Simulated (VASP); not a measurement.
# TaN (Fm-3m) in VASP: single point with PBE

Aim: the single point of TaN with PBE.

Program: VASP 6.6.1. These are calculated values, not measurements. Logs are shortened: lines on timing, memory, paths and dates and some standing lists are left out, and cuts for length are marked.

## 1. The cell of the first run

It takes space group Fm-3m (No. 225, cubic). Conventional cell: a = 4.416 Å, b = 4.416 Å, c = 4.416 Å, α = 90.00°, β = 90.00°, γ = 90.00°. Ta (site symmetry m-3m) has 6 N at 2.21 Å within 2.9 Å. Within 2.9 Å of N (site symmetry m-3m) lie 6 Ta at 2.21 Å.

## 2. Single point, PBE

Input file INCAR:

```
PREC = Accurate
ENCUT = 600
EDIFF = 1E-6
ISMEAR = 1
SIGMA = 0.1
LREAL = F
LASPH = T
NELM = 120
ALGO = Normal
ISIF = 2
LWAVE = F
LCHARG = F
GGA = PE
NBANDS = 78
GGA_COMPAT = F
```

Input file KPOINTS:

```
regular mesh
0
Gamma
  7 7 7
```

Input file POSCAR:

```
TaN
1.0
    0.0000000000      4.4157308773      4.4157308773
    4.4157308773      0.0000000000      4.4157308773
    4.4157308773      4.4157308773      0.0000000000
Ta N
8 8
Direct
    0.2500000000      0.2500000000      0.2500000000
    0.2500000000      0.2500000000      0.7500000000
    0.2500000000      0.7500000000      0.2500000000
    0.2500000000      0.7500000000      0.7500000000
    0.7500000000      0.2500000000      0.2500000000
    0.7500000000      0.2500000000      0.7500000000
    0.7500000000      0.7500000000      0.2500000000
    0.7500000000      0.7500000000      0.7500000000
    0.0000000000      0.0000000000      0.0000000000
    0.0000000000      0.0000000000      0.5000000000
    0.0000000000      0.5000000000      0.0000000000
    0.0000000000      0.5000000000      0.5000000000
    0.5000000000      0.0000000000      0.0000000000
    0.5000000000      0.0000000000      0.5000000000
    0.5000000000      0.5000000000      0.0000000000
    0.5000000000      0.5000000000      0.5000000000
```

Potentials or basis: VASP PAW PBE potentials, release 64 (Ta_pv, N).

Run with:

```
> cat potpaw_PBE.64/Ta_pv/POTCAR potpaw_PBE.64/N/POTCAR > POTCAR
> mpirun -np 1 vasp_std > vasp.out
```

OUTCAR:

```text
PREC = Accurate
   ENCUT = 600
   EDIFF = 1E-6
   ISMEAR = 1
   LREAL = F
   LASPH = T
   NELM = 120
   ISIF = 2
   GGA = PE

 ion  position               nearest neighbor table
   1  0.250  0.250  0.250-  10 2.21  11 2.21  12 2.21  13 2.21  14 2.21  15 2.21   2 3.12   3 3.12
                             5 3.12   2 3.12   4 3.12   6 3.12   3 3.12   4 3.12   7 3.12   5 3.12
   2  0.250  0.250  0.750-   9 2.21  11 2.21  12 2.21  13 2.21  14 2.21  16 2.21   1 3.12   4 3.12
                             6 3.12   1 3.12   3 3.12   5 3.12   3 3.12   4 3.12   8 3.12   5 3.12
   3  0.250  0.750  0.250-   9 2.21  10 2.21  12 2.21  13 2.21  15 2.21  16 2.21   1 3.12   4 3.12
                             7 3.12   2 3.12   4 3.12   8 3.12   1 3.12   2 3.12   5 3.12   5 3.12
   4  0.250  0.750  0.750-   9 2.21  10 2.21  11 2.21  14 2.21  15 2.21  16 2.21   2 3.12   3 3.12
                             8 3.12   1 3.12   3 3.12   7 3.12   1 3.12   2 3.12   6 3.12   6 3.12
   5  0.750  0.250  0.250-   9 2.21  10 2.21  11 2.21  14 2.21  15 2.21  16 2.21   1 3.12   6 3.12
                             7 3.12   2 3.12   6 3.12   8 3.12   3 3.12   7 3.12   8 3.12   1 3.12
   6  0.750  0.250  0.750-   9 2.21  10 2.21  12 2.21  13 2.21  15 2.21  16 2.21   2 3.12   5 3.12
                             8 3.12   1 3.12   5 3.12   7 3.12   4 3.12   7 3.12   8 3.12   1 3.12
   7  0.750  0.750  0.250-   9 2.21  11 2.21  12 2.21  13 2.21  14 2.21  16 2.21   3 3.12   5 3.12
                             8 3.12   4 3.12   6 3.12   8 3.12   1 3.12   5 3.12   6 3.12   1 3.12
   8  0.750  0.750  0.750-  10 2.21  11 2.21  12 2.21  13 2.21  14 2.21  15 2.21   4 3.12   6 3.12
                             7 3.12   3 3.12   5 3.12   7 3.12   2 3.12   5 3.12   6 3.12   2 3.12
   9  0.000  0.000  0.000-   2 2.21   3 2.21   4 2.21   5 2.21   6 2.21   7 2.21
  10  0.000  0.000  0.500-   1 2.21   3 2.21   4 2.21   5 2.21   6 2.21   8 2.21
  11  0.000  0.500  0.000-   1 2.21   2 2.21   4 2.21   5 2.21   7 2.21   8 2.21
  12  0.000  0.500  0.500-   1 2.21   2 2.21   3 2.21   6 2.21   7 2.21   8 2.21
  13  0.500  0.000  0.000-   1 2.21   2 2.21   3 2.21   6 2.21   7 2.21   8 2.21
  14  0.500  0.000  0.500-   1 2.21   2 2.21   4 2.21   5 2.21   7 2.21   8 2.21
  15  0.500  0.500  0.000-   1 2.21   3 2.21   4 2.21   5 2.21   6 2.21   8 2.21
  16  0.500  0.500  0.500-   2 2.21   3 2.21   4 2.21   5 2.21   6 2.21   7 2.21

  LATTYP: Found a face centered cubic cell.
 ALAT       =     8.8314617546

  Lattice vectors:

 A1 = (   0.0000000000,   4.4157308773,   4.4157308773)
 A2 = (   4.4157308773,   0.0000000000,   4.4157308773)
 A3 = (   4.4157308773,   4.4157308773,   0.0000000000)

Analysis of symmetry for initial positions (statically):
=====================================================================
 Subroutine PRICEL returns following result:

  LATTYP: Found a face centered cubic cell.
 ALAT       =     4.4157308773

  Lattice vectors:

 A1 = (   0.0000000000,   2.2078654386,   2.2078654386)
 A2 = (   2.2078654386,   0.0000000000,   2.2078654386)
 A3 = (   2.2078654386,   2.2078654386,   0.0000000000)

   8 primitive cells build up your supercell.

 Routine SETGRP: Setting up the symmetry group for a
 face centered cubic supercell.

 Subroutine GETGRP returns: Found 48 space group operations
 (whereof 48 operations were pure point group operations)
 out of a pool of 48 trial point group operations.

The static configuration has the point symmetry O_h .

Analysis of symmetry for dynamics (positions and initial velocities):
=====================================================================
 Subroutine PRICEL returns following result:

  LATTYP: Found a face centered cubic cell.
 ALAT       =     4.4157308773

  Lattice vectors:

 A1 = (   0.0000000000,   2.2078654386,   2.2078654386)
 A2 = (   2.2078654386,   0.0000000000,   2.2078654386)
 A3 = (   2.2078654386,   2.2078654386,   0.0000000000)

   8 primitive cells build up your supercell.

 Routine SETGRP: Setting up the symmetry group for a
 face centered cubic supercell.

 Subroutine GETGRP returns: Found 48 space group operations
 (whereof 48 operations were pure point group operations)
 out of a pool of 48 trial point group operations.

The dynamic configuration has the point symmetry O_h .

 Subroutine INISYM returns: Found 48 space group operations
 (whereof 48 operations are pure point group operations),
 and found     8 'primitive' translations

----------------------------------------------------------------------------------------

                                     Primitive cell

  volume of cell :      21.5252

  direct lattice vectors                    reciprocal lattice vectors
     0.000000000  2.207865439  2.207865439    -0.226463077  0.226463077  0.226463077
     2.207865439  0.000000000  2.207865439     0.226463077 -0.226463077  0.226463077
     2.207865439  2.207865439  0.000000000     0.226463077  0.226463077 -0.226463077

  length of vectors
     3.122393247  3.122393247  3.122393247     0.392245555  0.392245555  0.392245555

  position of ions in fractional coordinates (direct lattice)
     0.500000000  0.500000000  0.500000000
     0.000000000  0.000000000  0.000000000

  ion indices of the primitive-cell ions
   primitive index   ion index
                 1           1
                 2           9

----------------------------------------------------------------------------------------

 KPOINTS: regular mesh

Automatic generation of k-mesh.
 Grid dimensions read from file:
 generate k-points for:    7    7    7

 Generating k-lattice:

  Cartesian coordinates                     Fractional coordinates (reciprocal lattice)
    -0.016175934  0.016175934  0.016175934     0.142857143  0.000000000  0.000000000
     0.016175934 -0.016175934  0.016175934     0.000000000  0.142857143  0.000000000
     0.016175934  0.016175934 -0.016175934     0.000000000  0.000000000  0.142857143

  Length of vectors
     0.028017540  0.028017540  0.028017540

  Shift w.r.t. Gamma in fractional coordinates (k-lattice)
     0.000000000  0.000000000  0.000000000

 Subroutine IBZKPT returns following result:
 ===========================================

 Found     20 irreducible k-points:

 Following reciprocal coordinates:
            Coordinates               Weight
  0.000000  0.000000  0.000000      1.000000
  0.142857  0.000000  0.000000      8.000000
  0.285714  0.000000  0.000000      8.000000
  0.428571  0.000000  0.000000      8.000000
  0.142857  0.142857  0.000000      6.000000
  0.285714  0.142857  0.000000     24.000000
[... 12 lines left out ...]
 -0.428571  0.428571  0.142857     24.000000
 -0.285714  0.428571  0.142857     24.000000
   k-points           NKPTS =     20   k-points in BZ     NKDIM =     20   number of bands    NBANDS=     78
   number of dos      NEDOS =    301   number of ions     NIONS =     16
   total plane-waves  NPLWV = 125000
   dimension x,y,z NGX =    50 NGY =   50 NGZ =   50
   dimension x,y,z NGXF=   100 NGYF=  100 NGZF=  100
   ions per type =               8   8
   NGX,Y,Z   is equivalent  to a cutoff of  13.31, 13.31, 13.31 a.u.
   NGXF,Y,Z  is equivalent  to a cutoff of  26.62, 26.62, 26.62 a.u.
 SYSTEM =  unknown system
   PREC   = accura    normal or accurate (medium, high low for compatibility)
   ISTART =      0    job   : 0-new  1-cont  2-samecut
   ICHARG =      2    charge: 1-file 2-atom 10-const
   ISPIN  =      1    spin polarized calculation?
   LNONCOLLINEAR =      F non collinear calculations
   LSORBIT =      F    spin-orbit coupling
   LASPH  =      T    aspherical Exc in radial PAW
   ENCUT  =  600.0 eV  44.10 Ry    6.64 a.u.  12.47 12.47 12.47*2*pi/ulx,y,z
   NELM   =    120;   NELMIN=  2; NELMDL= -5     # of ELM steps
   EDIFF  = 0.1E-05   stopping-criterion for ELM
   LREAL  =      F    real-space projection
   EDIFFG = 0.1E-04   stopping-criterion for IOM
   NSW    =      0    number of steps for IOM
   IBRION =     -1    ionic relax: 0-MD 1-quasi-New 2-CG
   NFREE  =      0    steps in history (QN), initial steepest desc. (CG)
   ISIF   =      2    stress and relaxation
   ISYM   =      2    0-nonsym 1-usesym 2-fastsym
   POTIM  = 0.5000    time-step for ionic-motion
   TEBEG  =    0.0;   TEEND  =   0.0 temperature during run
   PSTRESS=    0.0 pullay stress
   NELECT =     128.0000    total number of electrons
   NUPDOWN=      -1.0000    fix difference up-down
   EMIN   =  10.00;   EMAX   =-10.00  energy-range for DOS
   EFERMI =   0.00;   METHOD = LEGACY
   ISMEAR =     1;   SIGMA  =   0.10  broadening in eV -4-tet -1-fermi 0-gaus
   EFERMI_NEDOS =   21; number of points for ismear=-14 and -15
   IALGO  =     38    algorithm
   IMIX   =      4    mixing-type and parameters
     AMIX     =   0.40;   BMIX     =  1.00
     AMIX_MAG =   1.60;   BMIX_MAG =  1.00
  volume/ion in A,a.u.               =      10.76        72.63
  Fermi-wavevector in a.u.,A,eV,Ry     =   1.482970  2.802406 29.921914  2.199199
  Thomas-Fermi vector in A             =   2.596689
   LORBIT       =      0    0 simple, 1 ext, 2 COOP (PROOUT), +10 PAW based schemes
   GGA     = PE    functional components
   LHFCALC =     F    Hartree Fock is set to
   AEXX    =    0.0000 exact exchange contribution
   IVDW    =     0    specifies the selected vdW correction
   LEPSILON=     F    determine dielectric tensor
   LRPA    =     F    only Hartree local field effects (RPA)
 non-spin polarized calculation
 Methfessel and Paxton  Order N= 1 SIGMA  =   0.10
  energy-cutoff  :      600.00
  volume of cell :      172.20
 maximum number of plane-waves:      5779
 NGX is ok and might be reduce to    50

 number of electron     127.9999997 magnetization

 Free energy of the ion-electron system (eV)
  ---------------------------------------------------
  ext. energy  EPLUGINS =         0.00000000
  ---------------------------------------------------
  free energy    TOTEN  =      -174.61816607 eV

  energy without entropy =     -174.61907591  energy(sigma->0) =     -174.61846935

 E-fermi :   9.3800     XC(G=0): -13.3703

 val. band max:        9.3581674014   @ k =   0.4286   0.2857   0.0000
 cond. band min:       9.4376338725   @ k =   0.4286   0.0000   0.0000
 fundamental gap:      0.0794664712
 Fermi energy:         9.3800406518

 k-point     1 :       0.0000    0.0000    0.0000
  band No.  band energies     occupation
      1     -27.2101      2.00000
      2     -27.2101      2.00000
      3     -27.2101      2.00000
      4     -27.2101      2.00000
      5     -27.0889      2.00000
      6     -27.0889      2.00000
[... 68 lines left out ...]
     75      11.3617     -0.00000
     76      11.3617     -0.00000

 k-point     2 :       0.1429    0.0000    0.0000
  band No.  band energies     occupation
      1     -27.1913      2.00000
      2     -27.1913      2.00000
      3     -27.1913      2.00000
      4     -27.1727      2.00000
      5     -27.0725      2.00000
      6     -27.0725      2.00000
[... 68 lines left out ...]
     75      11.3810      0.00000
     76      11.3810      0.00000

 k-point     3 :       0.2857    0.0000    0.0000
  band No.  band energies     occupation
      1     -27.1400      2.00000
      2     -27.1400      2.00000
      3     -27.1400      2.00000
      4     -27.0665      2.00000
      5     -27.0368      2.00000
      6     -27.0368      2.00000
[... 1332 lines left out ...]
     75      11.3420     -0.00000
     76      11.3438     -0.00000

 k-point    20 :      -0.2857    0.4286    0.1429
  band No.  band energies     occupation
      1     -26.9828      2.00000
      2     -26.9710      2.00000
      3     -26.9710      2.00000
      4     -26.9502      2.00000
      5     -26.9360      2.00000
      6     -26.8700      2.00000
[... 68 lines left out ...]
     75      11.2089     -0.00000
     76      11.2292     -0.00000
 [bands above 76 left out]

------------------------ aborting loop because EDIFF is reached ----------------------------------------

  FORCE on cell =-STRESS in cart. coord.  units (eV):
  Direction    XX          YY          ZZ          XY          YZ          ZX
  --------------------------------------------------------------------------------------
  -------------------------------------------------------------------------------------
  Total        1.0297872      1.0297872      1.0297872     -0.0000000     -0.0000000      0.0000000
  in kB        9.5812085      9.5812085      9.5812085     -0.0000000     -0.0000000      0.0000000
  external PRESSURE =       9.5812085 kB  Pullay stress =       0.0000000 kB

 VOLUME and BASIS-vectors are now :
 -----------------------------------------------------------------------------
  energy-cutoff  :      600.00
  volume of cell :      172.20
      direct lattice vectors                 reciprocal lattice vectors
     0.000000000  4.415730877  4.415730877    -0.113231538  0.113231538  0.113231538
     4.415730877  0.000000000  4.415730877     0.113231538 -0.113231538  0.113231538
     4.415730877  4.415730877  0.000000000     0.113231538  0.113231538 -0.113231538

 POSITION                                       TOTAL-FORCE (eV/Angst)
 -----------------------------------------------------------------------------------
      2.20787      2.20787      2.20787         0.000000      0.000000      0.000000
      4.41573      4.41573      2.20787        -0.000000     -0.000000     -0.000000
      4.41573      2.20787      4.41573        -0.000000      0.000000      0.000000
      6.62360      4.41573      4.41573        -0.000000      0.000000     -0.000000
      2.20787      4.41573      4.41573        -0.000000     -0.000000     -0.000000
      4.41573      6.62360      4.41573         0.000000      0.000000     -0.000000
[... 8 lines left out ...]
      2.20787      2.20787      4.41573         0.000000     -0.000000      0.000000
      4.41573      4.41573      4.41573         0.000000     -0.000000     -0.000000
 -----------------------------------------------------------------------------------
    total drift:                               -0.000000     -0.000000     -0.000000

  FREE ENERGIE OF THE ION-ELECTRON SYSTEM (eV)
  ---------------------------------------------------
  free  energy   TOTEN  =      -174.6181660654 eV

  energy  without entropy=     -174.6190759083  energy(sigma->0) =     -174.61846935
```

Wall time 11 min (1 thread of Oxide Virtual Turin-like, shared host); peak memory 0.44 GiB.

Results:

| Property | Result |
| --- | --- |
| Free energy | -174.6182 eV |
| Pressure | 1.0 GPa |
| Band gap on the k mesh | zero (bands 64 and 65 overlap by 1.66 eV) |

Levels at points of the mesh, in eV from the Fermi level:
| k point | band 59 | band 60 | band 61 | band 62 | band 63 | band 64 | band 65 | band 66 | band 67 | band 68 |
| --- | --- | --- | --- | --- | --- | --- | --- | --- | --- | --- |
| (0.00, 0.00, 0.00) | -3.76 | -2.05 | -2.05 | -2.05 | 0.09 | 0.09 | 1.44 | 1.89 | 1.89 | 1.89 |

Caveat: spin-orbit coupling is left out, which moves the levels of the heavy elements.

The gap in the log of VASP goes by the Fermi energy; the results here count the filled bands.